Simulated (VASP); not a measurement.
# AlAu (R3m) in VASP: notebook

AlAu is run at these levels: r2SCAN; tasks: single point.

All numbers are computed with VASP 6.6.1; they aren't measurements. Logs are shortened: lines on timing, memory, paths and dates and some standing lists are left out, and cuts for length are marked.

## (1) The cell of the first run

The structure is trigonal, space group R3m (No. 160). The conventional cell has a = 4.559 Å, b = 4.559 Å, c = 5.584 Å, α = 90.00°, β = 90.00°, γ = 120.00°. Within 3.3 Å of Al (site symmetry 3m) lie 8 Au at 2.51 to 3.07 Å and 6 Al at 3.22 Å. Within 3.3 Å of Au (site symmetry 3m) lie 8 Al at 2.51 to 3.07 Å and 6 Au at 3.22 Å.

## (2) Single point, r2SCAN (shortest bond scaled by 1.1)

Input file POSCAR:

```
AlAu
1.0
    3.2239420000      0.0000000000      0.0000000000
    0.0000000000      3.2239420000      0.0000000000
    0.0000000000      0.0000000000      3.2239420000
Al Au
1 1
Direct
    0.0250000000      0.0250000000      0.0250000000
    0.4750000000      0.4750000000      0.4750000000
```

Input file INCAR.step1:

```
ALGO = Normal
EDIFF = 1E-5
ENCUT = 550
GGA = PE
GGA_COMPAT = F
ISMEAR = -1
LASPH = T
LCHARG = F
LREAL = F
LWAVE = T
NBANDS = 14
NELM = 120
PREC = Accurate
SIGMA = 0.05
```

Input file INCAR.step2:

```
ALGO = Normal
EDIFF = 1E-6
ENCUT = 550
GGA_COMPAT = F
ISIF = 2
ISMEAR = -1
ISTART = 1
LASPH = T
LCHARG = F
LMIXTAU = T
LREAL = F
LWAVE = F
METAGGA = R2SCAN
NBANDS = 14
NELM = 120
PREC = Accurate
SIGMA = 0.05
```

Input file KPOINTS:

```
k-points
0
Gamma
  9 9 9
```

Potentials or basis: VASP PAW PBE potentials, release 64 (Al, Au).

Started as:

```
> cat potpaw_PBE.64/Al/POTCAR potpaw_PBE.64/Au/POTCAR > POTCAR
> cp INCAR.step1 INCAR
> mpirun -np 1 vasp_std > vasp.out
> cp INCAR.step2 INCAR
> mpirun -np 1 vasp_std > vasp.out
```

OUTCAR:

```text
EDIFF = 1E-6
   ENCUT = 550
   ISIF = 2
   ISMEAR = -1
   ISTART = 1
   LASPH = T
   LREAL = F
   METAGGA = R2SCAN
   NELM = 120
   PREC = Accurate

 ion  position               nearest neighbor table
   1  0.025  0.025  0.025-   2 2.51   2 2.71   2 2.71   2 2.71   2 2.90   2 2.90   2 2.90   2 3.07

   2  0.475  0.475  0.475-   1 2.51   1 2.71   1 2.71   1 2.71   1 2.90   1 2.90   1 2.90   1 3.07

  LATTYP: Found a simple cubic cell.
 ALAT       =     3.2239420000

  Lattice vectors:

 A1 = (   3.2239420000,   0.0000000000,   0.0000000000)
 A2 = (   0.0000000000,   3.2239420000,   0.0000000000)
 A3 = (   0.0000000000,   0.0000000000,   3.2239420000)

Analysis of symmetry for initial positions (statically):
=====================================================================
 Subroutine PRICEL returns:
 Original cell was already a primitive cell.

 Routine SETGRP: Setting up the symmetry group for a
 simple cubic supercell.

 Subroutine GETGRP returns: Found  6 space group operations
 (whereof  6 operations were pure point group operations)
 out of a pool of 48 trial point group operations.

The static configuration has the point symmetry C_3v.

Analysis of symmetry for dynamics (positions and initial velocities):
=====================================================================
 Subroutine PRICEL returns:
 Original cell was already a primitive cell.

 Routine SETGRP: Setting up the symmetry group for a
 simple cubic supercell.

 Subroutine GETGRP returns: Found  6 space group operations
 (whereof  6 operations were pure point group operations)
 out of a pool of 48 trial point group operations.

The dynamic configuration has the point symmetry C_3v.

 Subroutine INISYM returns: Found  6 space group operations
 (whereof  6 operations are pure point group operations),
 and found     1 'primitive' translations

----------------------------------------------------------------------------------------

                                     Primitive cell

  volume of cell :      33.5090

  direct lattice vectors                    reciprocal lattice vectors
     3.223942000  0.000000000  0.000000000     0.310179277  0.000000000  0.000000000
     0.000000000  3.223942000  0.000000000     0.000000000  0.310179277  0.000000000
     0.000000000  0.000000000  3.223942000     0.000000000  0.000000000  0.310179277

  length of vectors
     3.223942000  3.223942000  3.223942000     0.310179277  0.310179277  0.310179277

  position of ions in fractional coordinates (direct lattice)
     0.025000000  0.025000000  0.025000000
     0.475000000  0.475000000  0.475000000

  ion indices of the primitive-cell ions
   primitive index   ion index
                 1           1
                 2           2

----------------------------------------------------------------------------------------

 KPOINTS: k-points

Automatic generation of k-mesh.
 Grid dimensions read from file:
 generate k-points for:    9    9    9

 Generating k-lattice:

  Cartesian coordinates                     Fractional coordinates (reciprocal lattice)
     0.034464364  0.000000000  0.000000000     0.111111111  0.000000000  0.000000000
     0.000000000  0.034464364  0.000000000     0.000000000  0.111111111  0.000000000
     0.000000000  0.000000000  0.034464364     0.000000000  0.000000000  0.111111111

  Length of vectors
     0.034464364  0.034464364  0.034464364

  Shift w.r.t. Gamma in fractional coordinates (k-lattice)
     0.000000000  0.000000000  0.000000000

 Subroutine IBZKPT returns following result:
 ===========================================

 Found     85 irreducible k-points:

 Following reciprocal coordinates:
            Coordinates               Weight
  0.000000  0.000000  0.000000      1.000000
  0.111111  0.000000  0.000000      6.000000
  0.222222  0.000000  0.000000      6.000000
  0.333333  0.000000  0.000000      6.000000
  0.444444  0.000000  0.000000      6.000000
  0.111111  0.111111  0.000000      6.000000
[... 16 lines left out ...]
 -0.333333  0.444444  0.000000     12.000000
  0.444444  0.444444  0.000000      6.000000
 [... further k-points ...]
   k-points           NKPTS =     85   k-points in BZ     NKDIM =     85   number of bands    NBANDS=     14
   number of dos      NEDOS =    301   number of ions     NIONS =      2
   total plane-waves  NPLWV =  21952
   dimension x,y,z NGX =    28 NGY =   28 NGZ =   28
   dimension x,y,z NGXF=    56 NGYF=   56 NGZF=   56
   ions per type =               1   1
   NGX,Y,Z   is equivalent  to a cutoff of  14.44, 14.44, 14.44 a.u.
   NGXF,Y,Z  is equivalent  to a cutoff of  28.88, 28.88, 28.88 a.u.
 SYSTEM =  unknown system
   PREC   = accura    normal or accurate (medium, high low for compatibility)
   ISTART =      1    job   : 0-new  1-cont  2-samecut
   ICHARG =      0    charge: 1-file 2-atom 10-const
   ISPIN  =      1    spin polarized calculation?
   LNONCOLLINEAR =      F non collinear calculations
   LSORBIT =      F    spin-orbit coupling
   LASPH  =      T    aspherical Exc in radial PAW
   ENCUT  =  550.0 eV  40.42 Ry    6.36 a.u.   6.16  6.16  6.16*2*pi/ulx,y,z
   NELM   =    120;   NELMIN=  2; NELMDL=  0     # of ELM steps
   EDIFF  = 0.1E-05   stopping-criterion for ELM
   LREAL  =      F    real-space projection
   EDIFFG = 0.1E-04   stopping-criterion for IOM
   NSW    =      0    number of steps for IOM
   IBRION =     -1    ionic relax: 0-MD 1-quasi-New 2-CG
   NFREE  =      0    steps in history (QN), initial steepest desc. (CG)
   ISIF   =      2    stress and relaxation
   ISYM   =      2    0-nonsym 1-usesym 2-fastsym
   POTIM  = 0.5000    time-step for ionic-motion
   TEBEG  =    0.0;   TEEND  =   0.0 temperature during run
   PSTRESS=    0.0 pullay stress
   NELECT =      14.0000    total number of electrons
   NUPDOWN=      -1.0000    fix difference up-down
   EMIN   =  10.00;   EMAX   =-10.00  energy-range for DOS
   EFERMI =   0.00;   METHOD = LEGACY
   ISMEAR =    -1;   SIGMA  =   0.05  broadening in eV -4-tet -1-fermi 0-gaus
   EFERMI_NEDOS =   21; number of points for ismear=-14 and -15
   IALGO  =     38    algorithm
   IMIX   =      4    mixing-type and parameters
     AMIX     =   0.40;   BMIX     =  1.00
     AMIX_MAG =   1.60;   BMIX_MAG =  1.00
  volume/ion in A,a.u.               =      16.75       113.06
  Fermi-wavevector in a.u.,A,eV,Ry     =   1.223856  2.312752 20.379123  1.497823
  Thomas-Fermi vector in A             =   2.358952
   LORBIT       =      0    0 simple, 1 ext, 2 COOP (PROOUT), +10 PAW based schemes
   METAGGA = R2SCAN    functional components
   LHFCALC =     F    Hartree Fock is set to
   AEXX    =    0.0000 exact exchange contribution
   IVDW    =     0    specifies the selected vdW correction
   LEPSILON=     F    determine dielectric tensor
   LRPA    =     F    only Hartree local field effects (RPA)
 non-spin polarized calculation
  energy-cutoff  :      550.00
  volume of cell :       33.51
 maximum number of plane-waves:      1021
 NGX is ok and might be reduce to    28
   NGX = 13   NGY = 13   NGZ = 13

 number of electron      13.9999999 magnetization

 Free energy of the ion-electron system (eV)
  ---------------------------------------------------
  ext. energy  EPLUGINS =         0.00000000
  ---------------------------------------------------
  free energy    TOTEN  =       -57.71291274 eV

  energy without entropy =      -57.70806434  energy(sigma->0) =      -57.71048854

 E-fermi :   9.5491     XC(G=0): -12.4266

 val. band max:        9.5429998533   @ k =  -0.3333   0.3333   0.1111
 cond. band min:       9.5838313868   @ k =  -0.1111   0.3333   0.3333
 fundamental gap:      0.0408315335
 Fermi energy:         9.5491002759

 k-point     1 :       0.0000    0.0000    0.0000
  band No.  band energies     occupation
      1      -2.4259      2.00000
      2       2.4916      2.00000
      3       2.4916      2.00000
      4       4.3694      2.00000
      5       4.5079      2.00000
      6       4.5079      2.00000
      7      12.6165      0.00000
      8      12.6165      0.00000
      9      12.6602      0.00000
     10      16.8618      0.00000
     11      17.2204      0.00000
     12      17.2204      0.00000
     13      25.8335      0.00000
     14      25.8335      0.00000

 k-point     2 :       0.1111    0.0000    0.0000
  band No.  band energies     occupation
      1      -2.2144      2.00000
      2       2.5323      2.00000
      3       2.5685      2.00000
      4       4.2714      2.00000
      5       4.3822      2.00000
      6       4.4977      2.00000
      7      11.1207      0.00000
      8      12.9419      0.00000
      9      13.0271      0.00000
     10      17.0137      0.00000
     11      17.0805      0.00000
     12      18.8331      0.00000
     13      24.8183      0.00000
     14      25.0390      0.00000

 k-point     3 :       0.2222    0.0000    0.0000
  band No.  band energies     occupation
      1      -1.5993      2.00000
      2       2.6379      2.00000
      3       2.7254      2.00000
      4       4.0055      2.00000
      5       4.0890      2.00000
      6       4.5181      2.00000
      7       8.8723      2.00000
      8      13.8318      0.00000
      9      13.8914      0.00000
     10      16.5045      0.00000
     11      17.3865      0.00000
     12      21.8131      0.00000
     13      22.8083      0.00000
     14      22.9213      0.00000
[... 324 lines left out ...]
 k-point    23 :      -0.3333    0.4444    0.0000
  band No.  band energies     occupation
      1       1.1393      2.00000
      2       2.2184      2.00000
      3       3.6939      2.00000
      4       3.7979      2.00000
      5       4.0710      2.00000
      6       4.8298      2.00000
      7       6.4685      2.00000
      8      10.0280      0.00014
      9      12.0348      0.00000
     10      17.4665      0.00000
     11      19.1745      0.00000
     12      20.4389      0.00000
     13      21.5761      0.00000
     14      23.6493      0.00000

 k-point    24 :       0.4444    0.4444    0.0000
  band No.  band energies     occupation
      1       1.0756      2.00000
      2       2.5167      2.00000
      3       3.7049      2.00000
      4       3.7923      2.00000
      5       4.8981      2.00000
      6       5.3126      2.00000
      7       6.3390      2.00000
      8       8.6695      2.00000
      9      10.7524      0.00000
     10      17.5374      0.00000
     11      20.1086      0.00000
     12      20.9419      0.00000
     13      22.0239      0.00000
     14      22.7856      0.00000

 [... further k-points ...]

------------------------ aborting loop because EDIFF is reached ----------------------------------------

  FORCE on cell =-STRESS in cart. coord.  units (eV):
  Direction    XX          YY          ZZ          XY          YZ          ZX
  --------------------------------------------------------------------------------------
  -------------------------------------------------------------------------------------
  Total       -0.4449402     -0.4449402     -0.4449402      0.4752314      0.4752314      0.4752314
  in kB      -21.2740705    -21.2740705    -21.2740705     22.7223901     22.7223901     22.7223901
  external PRESSURE =     -21.2740705 kB  Pullay stress =       0.0000000 kB

 VOLUME and BASIS-vectors are now :
 -----------------------------------------------------------------------------
  energy-cutoff  :      550.00
  volume of cell :       33.51
      direct lattice vectors                 reciprocal lattice vectors
     3.223942000  0.000000000  0.000000000     0.310179277  0.000000000  0.000000000
     0.000000000  3.223942000  0.000000000     0.000000000  0.310179277  0.000000000
     0.000000000  0.000000000  3.223942000     0.000000000  0.000000000  0.310179277

 POSITION                                       TOTAL-FORCE (eV/Angst)
 -----------------------------------------------------------------------------------
      0.08060      0.08060      0.08060        -0.367641     -0.367641     -0.367641
      1.53137      1.53137      1.53137         0.367641      0.367641      0.367641
 -----------------------------------------------------------------------------------
    total drift:                               -0.000050     -0.000050     -0.000050

  FREE ENERGIE OF THE ION-ELECTRON SYSTEM (eV)
  ---------------------------------------------------
  free  energy   TOTEN  =       -57.7129127388 eV

  energy  without entropy=      -57.7080643441  energy(sigma->0) =      -57.71048854
```

It took 2 min on 1 thread of Intel Xeon Platinum 8259CL at 2.50GHz (Skylake/Cascade Lake), shared host; peak memory 0.19 GiB.

What came out:

* Free energy: -57.7129 eV
* Pressure: -2.1 GPa
* Largest force: 0.637 eV/Å
* Band gap on the k mesh: zero (bands 7 and 8 overlap by 3.99 eV)

Forces in eV/Å, atoms in the order of the input:
```
Al  -0.368 -0.368 -0.368
Au   0.368  0.368  0.368
```

Caveat: the cell differs from its parent crystal (shortest bond scaled by 1.1); the PAW data sets were made with another functional, which shifts forces and pressure a little; spin-orbit coupling is left out, which moves the levels of the heavy elements.

## (3) Single point, r2SCAN (shortest bond scaled by 0.94)

Input file POSCAR:

```
AlAu
1.0
    3.2239420000      0.0000000000      0.0000000000
    0.0000000000      3.2239420000      0.0000000000
    0.0000000000      0.0000000000      3.2239420000
Al Au
1 1
Direct
   -0.0150000000     -0.0150000000     -0.0150000000
    0.5150000000      0.5150000000      0.5150000000
```

Input file INCAR.step1:

```
PREC = Accurate
ENCUT = 550
ISMEAR = -1
SIGMA = 0.05
LREAL = False
LASPH = True
NELM = 120
NBANDS = 14
GGA = PE
ALGO = Normal
EDIFF = 1E-5
LWAVE = True
LCHARG = False
GGA_COMPAT = False
```

Input file INCAR.step2:

```
PREC = Accurate
ENCUT = 550
EDIFF = 1E-6
ISMEAR = -1
SIGMA = 0.05
LREAL = False
LASPH = True
NELM = 120
ALGO = Normal
ISIF = 2
LWAVE = False
LCHARG = False
METAGGA = R2SCAN
LMIXTAU = True
NBANDS = 14
ISTART = 1
GGA_COMPAT = False
```

Input file KPOINTS:

```
regular mesh
0
Gamma
  9 9 9
```

Potentials or basis: VASP PAW PBE potentials, release 64 (Al, Au).

Started as:

```
> cat potpaw_PBE.64/Al/POTCAR potpaw_PBE.64/Au/POTCAR > POTCAR
> cp INCAR.step1 INCAR
> mpirun -np 1 vasp_std > vasp.out
> cp INCAR.step2 INCAR
> mpirun -np 1 vasp_std > vasp.out
```

Wall time 2.1 min (1 thread of Intel Xeon Platinum 8259CL at 2.50GHz (Skylake/Cascade Lake), shared host); peak memory 0.19 GiB.

It converged, with:

| Item | Value |
| --- | --- |
| Free energy | -57.7629 eV |
| Pressure | -4.1 GPa |
| Largest force | 0.292 eV/Å |
| Band gap on the k mesh | zero (bands 7 and 8 overlap by 3.92 eV) |

Forces in eV/Å, atoms in the order of the input:
```
Al   0.168  0.168  0.168
Au  -0.168 -0.168 -0.168
```

Stress tensor (GPa, compression positive):
```
-4.13  0.78  0.78
 0.78 -4.13  0.78
 0.78  0.78 -4.13
```

Levels at points of the mesh, in eV from the Fermi level:
| k point | band 4 | band 5 | band 6 | band 7 | band 8 | band 9 | band 10 | band 11 |
| --- | --- | --- | --- | --- | --- | --- | --- | --- |
| (0.00, 0.00, 0.00) | -5.06 | -5.01 | -5.01 | 3.01 | 3.01 | 3.03 | 7.38 | 7.64 |

Caveat: the cell differs from its parent crystal (shortest bond scaled by 0.94); the cell stands under tension; the PAW data sets were made with another functional, which shifts forces and pressure a little; spin-orbit coupling is left out, which moves the levels of the heavy elements.

(Part 1 of 2 ends here.)

The gap in the log of VASP goes by the Fermi energy; the results here count the filled bands.